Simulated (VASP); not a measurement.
Runs of VASP 6.6.1 on Nb. The structure is that of space group Fm-3m (No. 225), or close to it. The cells are those of the table. This isn't the form of Nb at room conditions, which is bcc.

| cell | gap on the mesh (eV) | pressure (GPa) |
| --- | --- | --- |
| a = 2.969, b = 2.969, c = 2.946 Å, angles 60.3, 60.3, 59.5°, 1 atom | none | (a) |
| a = 2.969, b = 2.969, c = 2.991 Å, angles 59.8, 59.8, 60.5°, 1 atom | none | 0.2 |
| a = 2.947, b = 2.947, c = 2.991 Å, angles 59.5, 59.5, 61.0°, 1 atom | none | 2.7 |
| a = 3.014, b = 3.014, c = 2.946 Å, angles 60.7, 60.7, 58.5°, 1 atom | none | (b) |
| a = 2.991, b = 2.991, c = 2.946 Å, angles 60.5, 60.5, 59.0°, 1 atom | none | 0.1 |

Alike in all rows: task single point; level r2SCAN; potentials or basis VASP PAW PBE potentials, release 64 (Nb_sv); no spin polarisation; k mesh 20 × 20 × 20; cutoff (eV) 520; smearing gaussian 0.15 eV.

Question: Estimate the missing entries.

Answer: (a) 2.8; (b) -2.5.

Caveats: the PAW data sets were made with another functional, which shifts forces and pressure a little; the stress differs along the axes, from -3 to 6 GPa (at least some runs); the stress differs along the axes, from -6 to 4 GPa (at least some runs); the stress differs along the axes, from -3 to 5 GPa (at least some runs).

A k mesh can miss the band edges, and the runs leave out spin-orbit coupling on Nb.

A gap of «none» marks levels without a gap at the run's occupations.

Run times: 5 timed runs behind this (r2SCAN single point) took 2.1 to 3.1 min of wall time each (median 2.3 min), on one MPI rank of Intel Xeon 6975P-C (Granite Rapids). Launch command: `mpirun -np 1 vasp_std > vasp.out`. The hosts were shared with other jobs, which can slow a run.
